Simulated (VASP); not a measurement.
# MnO (Fm-3m) in VASP: single point with PBE

Aim: the single point of MnO with PBE.

Program: VASP 6.6.1. These are calculated values, not measurements. Logs are shortened: lines on timing, memory, paths and dates and some standing lists are left out, and cuts for length are marked.

### 1 The cell of the first run

It takes space group Fm-3m (No. 225, cubic). The conventional cell has a = 4.445 Å, b = 4.445 Å, c = 4.445 Å, α = 90.00°, β = 90.00°, γ = 90.00°. Mn (site symmetry m-3m) has 6 O at 2.22 Å within 2.9 Å. O (site symmetry m-3m) has 6 Mn at 2.22 Å within 2.9 Å.

### 2 Single point, PBE, collinear spin, ferromagnetic start

Contents of INCAR:

```
PREC = Accurate
ENCUT = 600
EDIFF = 1E-6
ISMEAR = -1
SIGMA = 0.05
LREAL = False
LASPH = True
NELM = 200
ALGO = Normal
ISIF = 2
LWAVE = False
LCHARG = False
ISPIN = 2
MAGMOM = 4.5 0
LORBIT = 11
LMAXMIX = 4
GGA = PE
NBANDS = 20
GGA_COMPAT = False
```

Contents of KPOINTS:

```
Automatic mesh
0
Gamma
  8 8 8
```

Contents of POSCAR:

```
MnO
1.0
    0.0000000000      2.2225000000      2.2225000000
    2.2225000000      0.0000000000      2.2225000000
    2.2225000000      2.2225000000      0.0000000000
Mn O
1 1
Direct
    0.0000000000      0.0000000000      0.0000000000
    0.5000000000      0.5000000000      0.5000000000
```

Potentials or basis: VASP PAW PBE potentials, release 64 (Mn_pv, O).

The run is started by

```bash
cat potpaw_PBE.64/Mn_pv/POTCAR potpaw_PBE.64/O/POTCAR > POTCAR
mpirun -np 1 vasp_std > vasp.out
```

OUTCAR:

```text
PREC = Accurate
   ENCUT = 600
   EDIFF = 1E-6
   ISMEAR = -1
   LREAL = False
   LASPH = True
   NELM = 200
   ISIF = 2
   ISPIN = 2
   LORBIT = 11
   GGA = PE

 ion  position               nearest neighbor table
   1  0.000  0.000  0.000-   2 2.22   2 2.22   2 2.22   2 2.22   2 2.22   2 2.22
   2  0.500  0.500  0.500-   1 2.22   1 2.22   1 2.22   1 2.22   1 2.22   1 2.22

  LATTYP: Found a face centered cubic cell.
 ALAT       =     4.4450000000

  Lattice vectors:

 A1 = (   0.0000000000,   2.2225000000,   2.2225000000)
 A2 = (   2.2225000000,   0.0000000000,   2.2225000000)
 A3 = (   2.2225000000,   2.2225000000,   0.0000000000)

Analysis of symmetry for initial positions (statically):
=====================================================================
 Subroutine PRICEL returns:
 Original cell was already a primitive cell.

 Routine SETGRP: Setting up the symmetry group for a
 face centered cubic supercell.

 Subroutine GETGRP returns: Found 48 space group operations
 (whereof 48 operations were pure point group operations)
 out of a pool of 48 trial point group operations.

The static configuration has the point symmetry O_h .

Analysis of symmetry for dynamics (positions and initial velocities):
=====================================================================
 Subroutine PRICEL returns:
 Original cell was already a primitive cell.

 Routine SETGRP: Setting up the symmetry group for a
 face centered cubic supercell.

 Subroutine GETGRP returns: Found 48 space group operations
 (whereof 48 operations were pure point group operations)
 out of a pool of 48 trial point group operations.

The dynamic configuration has the point symmetry O_h .

Analysis of structural, dynamic, and magnetic symmetry:
=====================================================================
 Subroutine PRICEL returns:
 Original cell was already a primitive cell.

 Routine SETGRP: Setting up the symmetry group for a
 face centered cubic supercell.

 Subroutine GETGRP returns: Found 48 space group operations
 (whereof 48 operations were pure point group operations)
 out of a pool of 48 trial point group operations.

The overall configuration has the point symmetry O_h .

 Subroutine INISYM returns: Found 48 space group operations
 (whereof 48 operations are pure point group operations),
 and found     1 'primitive' translations

----------------------------------------------------------------------------------------
[... 114 lines left out ...]
  volume/ion in A,a.u.               =      10.98        74.08
  Fermi-wavevector in a.u.,A,eV,Ry     =   1.560059  2.948083 33.113628  2.433783
  Thomas-Fermi vector in A             =   2.663326
   LORBIT       =     11    0 simple, 1 ext, 2 COOP (PROOUT), +10 PAW based schemes
   GGA     = PE    functional components
   LHFCALC =     F    Hartree Fock is set to
   AEXX    =    0.0000 exact exchange contribution
   IVDW    =     0    specifies the selected vdW correction
   LEPSILON=     F    determine dielectric tensor
   LRPA    =     F    only Hartree local field effects (RPA)
 spin polarized calculation
  energy-cutoff  :      600.00
  volume of cell :       21.96
 maximum number of plane-waves:       754
 NGX is ok and might be reduce to    28

 number of electron      18.9999998 magnetization       4.7809855

 Free energy of the ion-electron system (eV)
  ---------------------------------------------------
  ext. energy  EPLUGINS =         0.00000000
  ---------------------------------------------------
  free energy    TOTEN  =       -16.40855346 eV

  energy without entropy =      -16.40100520  energy(sigma->0) =      -16.40477933

 E-fermi :   7.5092     XC(G=0): -11.8641

 val. band max:        7.5021586530   @ k =  -0.3750   0.5000   0.1250
 cond. band min:       7.5172971862   @ k =   0.3750   0.2500   0.0000
 fundamental gap:      0.0151385332
 Fermi energy:         7.5092210318

 spin component 1

 k-point     1 :       0.0000    0.0000    0.0000
  band No.  band energies     occupation
      1     -42.8234      1.00000
      2     -42.8234      1.00000
      3     -42.8234      1.00000
      4     -12.7269      1.00000
      5       3.7984      1.00000
      6       3.7984      1.00000
[... 541 lines left out ...]
     19      31.1679      0.00000
     20      32.2468      0.00000

 [... further k-points ...]

 spin component 2

 k-point     1 :       0.0000    0.0000    0.0000
  band No.  band energies     occupation
      1     -38.1509      1.00000
      2     -38.1509      1.00000
      3     -38.1509      1.00000
      4     -12.2827      1.00000
      5       4.1869      1.00000
      6       4.1869      1.00000
[... 541 lines left out ...]
     19      32.5836      0.00000
     20      32.9715      0.00000

 [... further k-points ...]

------------------------ aborting loop because EDIFF is reached ----------------------------------------

  FORCE on cell =-STRESS in cart. coord.  units (eV):
  Direction    XX          YY          ZZ          XY          YZ          ZX
  --------------------------------------------------------------------------------------
  -------------------------------------------------------------------------------------
  Total        0.0216534      0.0216534      0.0216534     -0.0000000      0.0000000     -0.0000000
  in kB        1.5800895      1.5800895      1.5800895     -0.0000000      0.0000000     -0.0000000
  external PRESSURE =       1.5800895 kB  Pullay stress =       0.0000000 kB

 VOLUME and BASIS-vectors are now :
 -----------------------------------------------------------------------------
  energy-cutoff  :      600.00
  volume of cell :       21.96
      direct lattice vectors                 reciprocal lattice vectors
     0.000000000  2.222500000  2.222500000    -0.224971879  0.224971879  0.224971879
     2.222500000  0.000000000  2.222500000     0.224971879 -0.224971879  0.224971879
     2.222500000  2.222500000  0.000000000     0.224971879  0.224971879 -0.224971879

 POSITION                                       TOTAL-FORCE (eV/Angst)
 -----------------------------------------------------------------------------------
      0.00000      0.00000      0.00000        -0.000000     -0.000000      0.000000
      2.22250      2.22250      2.22250         0.000000      0.000000     -0.000000
 -----------------------------------------------------------------------------------
    total drift:                                0.000000      0.000000      0.000000

  FREE ENERGIE OF THE ION-ELECTRON SYSTEM (eV)
  ---------------------------------------------------
  free  energy   TOTEN  =       -16.4085534557 eV

  energy  without entropy=      -16.4010051967  energy(sigma->0) =      -16.40477933

 total charge

# of ion       s       p       d       tot
------------------------------------------
    1        0.203   6.176   4.976  11.355
    2        1.558   3.417   0.000   4.975
--------------------------------------------------
tot          1.760   9.594   4.976  16.329

 magnetization (x)

# of ion       s       p       d       tot
------------------------------------------
    1        0.034   0.026   4.279   4.339
    2        0.030   0.173   0.000   0.203
--------------------------------------------------
tot          0.064   0.199   4.279   4.542
```

OSZICAR:

```text
N       E                     dE             d eps       ncg     rms          rms(c)
DAV:   1     0.179690563460E+03    0.17969E+03   -0.11169E+04  2328   0.122E+03
DAV:   2    -0.982650093443E+01   -0.18952E+03   -0.17619E+03  2348   0.346E+02
DAV:   3    -0.187147035010E+02   -0.88882E+01   -0.87966E+01  2648   0.800E+01
DAV:   4    -0.187817182480E+02   -0.67015E-01   -0.66993E-01  2624   0.713E+00
DAV:   5    -0.187822867364E+02   -0.56849E-03   -0.56848E-03  2608   0.660E-01    0.138E+01
DAV:   6    -0.166635391249E+02    0.21187E+01   -0.93295E+00  3100   0.331E+01    0.126E+01
DAV:   7    -0.164217900080E+02    0.24175E+00   -0.11749E+00  2708   0.150E+01    0.763E+00
DAV:   8    -0.164183939569E+02    0.33961E-02   -0.11271E-01  2560   0.248E+00    0.457E+00
DAV:   9    -0.164059281203E+02    0.12466E-01   -0.30175E-02  2512   0.192E+00    0.112E+00
DAV:  10    -0.164084952893E+02   -0.25672E-02   -0.50844E-03  2452   0.820E-01    0.173E-01
DAV:  11    -0.164085105520E+02   -0.15263E-04   -0.71175E-04  2648   0.223E-01    0.740E-02
DAV:  12    -0.164085392676E+02   -0.28716E-04   -0.25057E-05  2536   0.545E-02    0.320E-02
DAV:  13    -0.164085455542E+02   -0.62865E-05   -0.71605E-06  2616   0.244E-02    0.310E-02
DAV:  14    -0.164085533305E+02   -0.77764E-05   -0.40568E-06  2524   0.171E-02    0.645E-03
DAV:  15    -0.164085534557E+02   -0.12520E-06   -0.18724E-07  1416   0.381E-03
   1 F= -.16408553E+02 E0= -.16404779E+02  d E =-.754826E-02  mag=     4.7811
```

It took 56 s on 1 thread of Intel Xeon 8481C, shared host; peak memory 0.18 GiB.

What came out:

| Item | Value |
| --- | --- |
| Free energy | -16.4086 eV |
| Pressure | 0.2 GPa |
| Net moment | 4.78 μB per cell |
| Site moments | Mn +4.34; O +0.20 μB |
| Valence electrons inside the program's atomic spheres | Mn 11.36; O 4.97 |

Caveat: a cell with one magnetic atom can't hold antiferromagnetic order, which such compounds often take; semilocal functionals often make such compounds metallic where correlation or magnetic order opens a gap, which also shifts bond lengths.
